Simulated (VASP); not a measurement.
## BP: single point with r2SCAN+rVV10

BP, a slab with vacuum:

```
B P
1.0
     3.24895    0.00000    0.00000
    -1.62448    2.81368    0.00000
     0.00000    0.00000   22.80000
B P
1 1
Direct
  0.33333 0.66667 0.31919
  0.66667 0.33333 0.31902
```

```
Program             : VASP 6.6.1
Task                : single point
Functional          : r2SCAN
Dispersion          : rVV10
Potentials or basis : VASP PAW PBE potentials, release 64 (B, P)
Cutoff              : 460 eV
k mesh              : 12 × 12 × 1
Occupations         : gaussian, width 0.04 eV
Spin                : no spin polarisation
```

The largest force is 0.012 eV/Å and the band gap on the k mesh is 1.15 eV.

Forces in eV/Å, atoms in the order of the input:
```
B    0.000  0.000 -0.012
P    0.000  0.000  0.012
```

Levels at points of the mesh, in eV from the valence-band top:
| k point | band 1 | band 2 | band 3 | band 4 | band 5 | band 6 | band 7 | band 8 |
| --- | --- | --- | --- | --- | --- | --- | --- | --- |
| (0.00, 0.00, 0.00) | -14.21 | -4.20 | -1.76 | -1.76 | 4.20 | 4.90 | 4.90 | 5.35 |
| (0.50, 0.00, 0.00) | -11.33 | -8.67 | -3.79 | -1.03 | 1.70 | 3.05 | 8.33 | 9.26 |

It took 6.7 min on 1 thread of Intel Xeon 8481C, on a shared host, peak memory 0.65 GiB.

Caveat: the PAW data sets were made with another functional, which shifts forces and pressure a little.
